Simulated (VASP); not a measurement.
A run of VASP 6.6.1 is set up as follows.

INCAR

```
SYSTEM = Mg2BeS3
PREC = Accurate
ENCUT = 600
EDIFF = 1E-7
ISMEAR = 0
SIGMA = 0.15
LREAL = .False.
LASPH = .True.
NELM = 120
ALGO = Normal
ISIF = 3
LWAVE = .False.
LCHARG = .False.
GGA = PE
IBRION = 2
NSW = 36
EDIFFG = -0.08
GGA_COMPAT = .False.
NELMIN = 4
```

KPOINTS

```
regular mesh
0
Gamma
  3 3 2
  0 0 0
```

Contents of POSCAR:

```
Mg2BeS3
1.0
    4.3546032000      0.0000000000      0.0000000000
   -2.1773016000      3.7711969900      0.0000000000
    0.0000000000      0.0000000000      8.4372010600
Mg Be S
2 1 3
Direct
    0.0000000000      0.0000000000      0.5000000000
    0.6666666700      0.3333333300      0.0000000000
    0.6666666700      0.3333333300      0.5000000000
    0.3333333300      0.6666666700      0.0000000000
    0.3333333300      0.6666666700      0.5000000000
    0.0000000000      0.0000000000      0.0000000000
```

Potentials or basis: VASP PAW PBE potentials, release 64 (Mg, Be, S).

The run is started by

```bash
$ cat potpaw_PBE.64/Mg/POTCAR potpaw_PBE.64/Be/POTCAR potpaw_PBE.64/S/POTCAR > POTCAR
$ mpirun -np 1 vasp_std > vasp.out
```

**Question.** Estimate the relaxed cell.

**Answer.** a = 4.556 Å, b = 4.556 Å, c = 7.080 Å, α = 90.00°, β = 90.00°, γ = 120.00°.

**Question.** Estimate the band gap on the k mesh.

**Answer.** Zero (bands 12 and 13 overlap by 0.49 eV).

**Question.** What does it give for the relaxed volume?

**Answer.** 21.21 Å³/atom.

**Question.** Estimate the space group after relaxing (to 0.1 Å).

**Answer.** P-6m2 (No. 187).

Final structure:
```
CELL_PARAMETERS angstrom
4.55591 0.00000 0.00000
-2.27795 3.94553 0.00000
0.00000 0.00000 7.08036
ATOMIC_POSITIONS crystal
Mg 0.00000 0.00000 0.50000
Mg 0.66667 0.33333 0.00000
Be 0.66667 0.33333 0.50000
S 0.33333 0.66667 0.00000
S 0.33333 0.66667 0.50000
S 0.00000 0.00000 0.00000
```

Caveat: the k points lie up to 0.53 Å⁻¹ apart in the final cell; semilocal functionals underestimate gaps, and a narrow one can read as zero; a cell axis changed by over 15 % at a fixed basis, so the end point is rough.

Run time: the PBE cell relaxation behind this (6 atoms in its input) took 4.2 min (wall time) on one MPI rank of Intel Xeon 8481C. The host was shared with other jobs.
